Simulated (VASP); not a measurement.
# InP (F-43m) in VASP: single point with LDA

Aim: the single point of InP with LDA.

Everything below comes from runs of VASP 6.6.1. Logs are shortened: lines on timing, memory, paths and dates and some standing lists are left out, and cuts for length are marked.

## Step 1: The cell of the first run

The structure is cubic, space group F-43m (No. 216). Conventional cell: a = 5.826 Å, b = 5.826 Å, c = 5.826 Å, α = 90.00°, β = 90.00°, γ = 90.00°. In (site symmetry -43m) has 4 P at 2.52 Å within 3.3 Å. Within 3.3 Å of P (site symmetry -43m) lie 4 In at 2.52 Å.

## Step 2: Single point, LDA

The input, INCAR:

```
SYSTEM = InP
PREC = Accurate ; ENCUT = 500
EDIFF = 1E-6 ; ISMEAR = 0
SIGMA = 0.05 ; LREAL = .False.
LASPH = .True. ; NELM = 120
ALGO = Normal ; ISIF = 2
LWAVE = .False. ; LCHARG = .False.
NBANDS = 16 ; GGA_COMPAT = .False.
```

The input, KPOINTS:

```
Automatic mesh
0
Gamma
  6 6 6
  0 0 0
```

The input, POSCAR:

```
InP
1.0
    0.0000000000      2.9132044915      2.9132044915
    2.9132044915      0.0000000000      2.9132044915
    2.9132044915      2.9132044915      0.0000000000
In P
1 1
Direct
    0.0000000000      0.0000000000      0.0000000000
    0.2500000000      0.2500000000      0.2500000000
```

Potentials or basis: VASP PAW LDA potentials, release 64 (In_d, P).

The run is started by

```
> cat potpaw_LDA.64/In_d/POTCAR potpaw_LDA.64/P/POTCAR > POTCAR
> mpirun -np 1 vasp_std > vasp.out
```

OUTCAR:

```text
SYSTEM = InP
   PREC = Accurate
   ENCUT = 500
   EDIFF = 1E-6
   ISMEAR = 0
   LREAL = .False.
   LASPH = .True.
   NELM = 120
   ISIF = 2

 ion  position               nearest neighbor table
   1  0.000  0.000  0.000-   2 2.52   2 2.52   2 2.52   2 2.52
   2  0.250  0.250  0.250-   1 2.52   1 2.52   1 2.52   1 2.52

  LATTYP: Found a face centered cubic cell.
 ALAT       =     5.8264089830

  Lattice vectors:

 A1 = (   0.0000000000,   2.9132044915,   2.9132044915)
 A2 = (   2.9132044915,   0.0000000000,   2.9132044915)
 A3 = (   2.9132044915,   2.9132044915,   0.0000000000)

Analysis of symmetry for initial positions (statically):
=====================================================================
 Subroutine PRICEL returns:
 Original cell was already a primitive cell.

 Routine SETGRP: Setting up the symmetry group for a
 face centered cubic supercell.

 Subroutine GETGRP returns: Found 24 space group operations
 (whereof 24 operations were pure point group operations)
 out of a pool of 48 trial point group operations.

The static configuration has the point symmetry T_d .

Analysis of symmetry for dynamics (positions and initial velocities):
=====================================================================
 Subroutine PRICEL returns:
 Original cell was already a primitive cell.

 Routine SETGRP: Setting up the symmetry group for a
 face centered cubic supercell.

 Subroutine GETGRP returns: Found 24 space group operations
 (whereof 24 operations were pure point group operations)
 out of a pool of 48 trial point group operations.

The dynamic configuration has the point symmetry T_d .

 Subroutine INISYM returns: Found 24 space group operations
 (whereof 24 operations are pure point group operations),
 and found     1 'primitive' translations

----------------------------------------------------------------------------------------

                                     Primitive cell

  volume of cell :      49.4473

  direct lattice vectors                    reciprocal lattice vectors
     0.000000000  2.913204492  2.913204492    -0.171632304  0.171632304  0.171632304
     2.913204492  0.000000000  2.913204492     0.171632304 -0.171632304  0.171632304
     2.913204492  2.913204492  0.000000000     0.171632304  0.171632304 -0.171632304

  length of vectors
     4.119893302  4.119893302  4.119893302     0.297275871  0.297275871  0.297275871

  position of ions in fractional coordinates (direct lattice)
     0.000000000  0.000000000  0.000000000
     0.250000000  0.250000000  0.250000000

  ion indices of the primitive-cell ions
   primitive index   ion index
                 1           1
                 2           2

----------------------------------------------------------------------------------------

 KPOINTS: Automatic mesh

Automatic generation of k-mesh.
 Grid dimensions read from file:
 generate k-points for:    6    6    6

 Generating k-lattice:

  Cartesian coordinates                     Fractional coordinates (reciprocal lattice)
    -0.028605384  0.028605384  0.028605384     0.166666667  0.000000000  0.000000000
     0.028605384 -0.028605384  0.028605384     0.000000000  0.166666667  0.000000000
     0.028605384  0.028605384 -0.028605384     0.000000000  0.000000000  0.166666667

  Length of vectors
     0.049545979  0.049545979  0.049545979

  Shift w.r.t. Gamma in fractional coordinates (k-lattice)
     0.000000000  0.000000000  0.000000000

 Subroutine IBZKPT returns following result:
 ===========================================

 Found     16 irreducible k-points:

 Following reciprocal coordinates:
            Coordinates               Weight
  0.000000  0.000000  0.000000      1.000000
  0.166667  0.000000  0.000000      8.000000
  0.333333  0.000000  0.000000      8.000000
  0.500000  0.000000  0.000000      4.000000
  0.166667  0.166667  0.000000      6.000000
  0.333333  0.166667  0.000000     24.000000
[... 8 lines left out ...]
 -0.333333  0.333333  0.166667     24.000000
 -0.333333  0.500000  0.166667     12.000000
   k-points           NKPTS =     16   k-points in BZ     NKDIM =     16   number of bands    NBANDS=     16
   number of dos      NEDOS =    301   number of ions     NIONS =      2
   total plane-waves  NPLWV =  27000
   dimension x,y,z NGX =    30 NGY =   30 NGZ =   30
   dimension x,y,z NGXF=    60 NGYF=   60 NGZF=   60
   ions per type =               1   1
   NGX,Y,Z   is equivalent  to a cutoff of  12.11, 12.11, 12.11 a.u.
   NGXF,Y,Z  is equivalent  to a cutoff of  24.21, 24.21, 24.21 a.u.
 SYSTEM =  InP
   PREC   = accura    normal or accurate (medium, high low for compatibility)
   ISTART =      0    job   : 0-new  1-cont  2-samecut
   ICHARG =      2    charge: 1-file 2-atom 10-const
   ISPIN  =      1    spin polarized calculation?
   LNONCOLLINEAR =      F non collinear calculations
   LSORBIT =      F    spin-orbit coupling
   LASPH  =      T    aspherical Exc in radial PAW
   ENCUT  =  500.0 eV  36.75 Ry    6.06 a.u.   7.51  7.51  7.51*2*pi/ulx,y,z
   NELM   =    120;   NELMIN=  2; NELMDL= -5     # of ELM steps
   EDIFF  = 0.1E-05   stopping-criterion for ELM
   LREAL  =      F    real-space projection
   EDIFFG = 0.1E-04   stopping-criterion for IOM
   NSW    =      0    number of steps for IOM
   IBRION =     -1    ionic relax: 0-MD 1-quasi-New 2-CG
   NFREE  =      0    steps in history (QN), initial steepest desc. (CG)
   ISIF   =      2    stress and relaxation
   ISYM   =      2    0-nonsym 1-usesym 2-fastsym
   POTIM  = 0.5000    time-step for ionic-motion
   TEBEG  =    0.0;   TEEND  =   0.0 temperature during run
   PSTRESS=    0.0 pullay stress
   NELECT =      18.0000    total number of electrons
   NUPDOWN=      -1.0000    fix difference up-down
   EMIN   =  10.00;   EMAX   =-10.00  energy-range for DOS
   EFERMI =   0.00;   METHOD = LEGACY
   ISMEAR =     0;   SIGMA  =   0.05  broadening in eV -4-tet -1-fermi 0-gaus
   EFERMI_NEDOS =   21; number of points for ismear=-14 and -15
   IALGO  =     38    algorithm
   IMIX   =      4    mixing-type and parameters
     AMIX     =   0.40;   BMIX     =  1.00
     AMIX_MAG =   1.60;   BMIX_MAG =  1.00
  volume/ion in A,a.u.               =      24.72       166.84
  Fermi-wavevector in a.u.,A,eV,Ry     =   1.168920  2.208938 18.590638  1.366373
  Thomas-Fermi vector in A             =   2.305400
   LORBIT       =      0    0 simple, 1 ext, 2 COOP (PROOUT), +10 PAW based schemes
   GGA     = CA    functional components
   LHFCALC =     F    Hartree Fock is set to
   AEXX    =    0.0000 exact exchange contribution
   IVDW    =     0    specifies the selected vdW correction
   LEPSILON=     F    determine dielectric tensor
   LRPA    =     F    only Hartree local field effects (RPA)
 non-spin polarized calculation
 Gauss-broadening in eV      SIGMA  =   0.05
  energy-cutoff  :      500.00
  volume of cell :       49.45
 maximum number of plane-waves:      1278
   NGX = 15   NGY = 15   NGZ = 15

 number of electron      18.0000011 magnetization

 Free energy of the ion-electron system (eV)
  ---------------------------------------------------
  ext. energy  EPLUGINS =         0.00000000
  ---------------------------------------------------
  free energy    TOTEN  =        -9.65974060 eV

  energy without entropy =       -9.65974060  energy(sigma->0) =       -9.65974060

 E-fermi :   5.4500     XC(G=0):  -9.6859

 val. band max:        5.2143339110   @ k =   0.0000   0.0000   0.0000
 cond. band min:       5.8178590579   @ k =   0.0000   0.0000   0.0000
 fundamental gap:      0.6035251469
 Fermi energy:         5.4500017133

 k-point     1 :       0.0000    0.0000    0.0000
  band No.  band energies     occupation
      1      -9.0196      2.00000
      2      -9.0196      2.00000
      3      -9.0196      2.00000
      4      -8.8560      2.00000
      5      -8.8560      2.00000
      6      -6.4561      2.00000
[... 8 lines left out ...]
     15      14.6897      0.00000
     16      14.6897      0.00000

 k-point     2 :       0.1667    0.0000    0.0000
  band No.  band energies     occupation
      1      -9.0541      2.00000
      2      -9.0063      2.00000
      3      -9.0063      2.00000
      4      -8.8556      2.00000
      5      -8.8556      2.00000
      6      -6.1311      2.00000
[... 8 lines left out ...]
     15      13.7903      0.00000
     16      14.5003      0.00000

 k-point     3 :       0.3333    0.0000    0.0000
  band No.  band energies     occupation
      1      -9.1173      2.00000
      2      -8.9850      2.00000
      3      -8.9850      2.00000
      4      -8.8487      2.00000
      5      -8.8487      2.00000
      6      -5.2861      2.00000
[... 8 lines left out ...]
     15      14.2728      0.00000
     16      14.2728      0.00000

 k-point     4 :       0.5000    0.0000    0.0000
  band No.  band energies     occupation
      1      -9.1468      2.00000
      2      -8.9779      2.00000
      3      -8.9779      2.00000
      4      -8.8415      2.00000
      5      -8.8415      2.00000
      6      -4.6422      2.00000
[... 8 lines left out ...]
     15      15.8550      0.00000
     16      15.8550      0.00000
[... 172 lines left out ...]
 k-point    14 :       0.5000    0.3333    0.1667
  band No.  band energies     occupation
      1      -9.1596      2.00000
      2      -8.9616      2.00000
      3      -8.9412      2.00000
      4      -8.8780      2.00000
      5      -8.8364      2.00000
      6      -4.6245      2.00000
[... 8 lines left out ...]
     15      16.2845      0.00000
     16      16.9472      0.00000

 k-point    15 :      -0.3333    0.3333    0.1667
  band No.  band energies     occupation
      1      -9.1695      2.00000
      2      -8.9623      2.00000
      3      -8.9296      2.00000
      4      -8.8720      2.00000
      5      -8.8417      2.00000
      6      -4.1043      2.00000
[... 8 lines left out ...]
     15      16.2353      0.00000
     16      16.8026      0.00000

 k-point    16 :      -0.3333    0.5000    0.1667
  band No.  band energies     occupation
      1      -9.1900      2.00000
      2      -8.9424      2.00000
      3      -8.9161      2.00000
      4      -8.8876      2.00000
      5      -8.8325      2.00000
      6      -3.8838      2.00000
[... 8 lines left out ...]
     15      16.4935      0.00000
     16      17.1764      0.00000

------------------------ aborting loop because EDIFF is reached ----------------------------------------

  FORCE on cell =-STRESS in cart. coord.  units (eV):
  Direction    XX          YY          ZZ          XY          YZ          ZX
  --------------------------------------------------------------------------------------
  -------------------------------------------------------------------------------------
  Total        0.0078897      0.0078897      0.0078897      0.0000000      0.0000000      0.0000000
  in kB        0.2556407      0.2556407      0.2556407      0.0000000      0.0000000      0.0000000
  external PRESSURE =       0.2556407 kB  Pullay stress =       0.0000000 kB

 VOLUME and BASIS-vectors are now :
 -----------------------------------------------------------------------------
  energy-cutoff  :      500.00
  volume of cell :       49.45
      direct lattice vectors                 reciprocal lattice vectors
     0.000000000  2.913204492  2.913204492    -0.171632304  0.171632304  0.171632304
     2.913204492  0.000000000  2.913204492     0.171632304 -0.171632304  0.171632304
     2.913204492  2.913204492  0.000000000     0.171632304  0.171632304 -0.171632304

 POSITION                                       TOTAL-FORCE (eV/Angst)
 -----------------------------------------------------------------------------------
      0.00000      0.00000      0.00000        -0.000000     -0.000000     -0.000000
      1.45660      1.45660      1.45660         0.000000      0.000000      0.000000
 -----------------------------------------------------------------------------------
    total drift:                               -0.000000     -0.000000     -0.000000

  FREE ENERGIE OF THE ION-ELECTRON SYSTEM (eV)
  ---------------------------------------------------
  free  energy   TOTEN  =        -9.6597405996 eV

  energy  without entropy=       -9.6597405996  energy(sigma->0) =       -9.65974060
```

It took 11 s on 1 thread of Intel Xeon 8481C, shared host; peak memory 0.15 GiB.

What came out:

```
Free energy            : -9.6597 eV
Pressure               : 0.0 GPa
Band gap on the k mesh : 0.60 eV
```

Caveat: semilocal functionals underestimate gaps, and a narrow one can read as zero; spin-orbit coupling is left out, which moves the levels of the heavy elements.
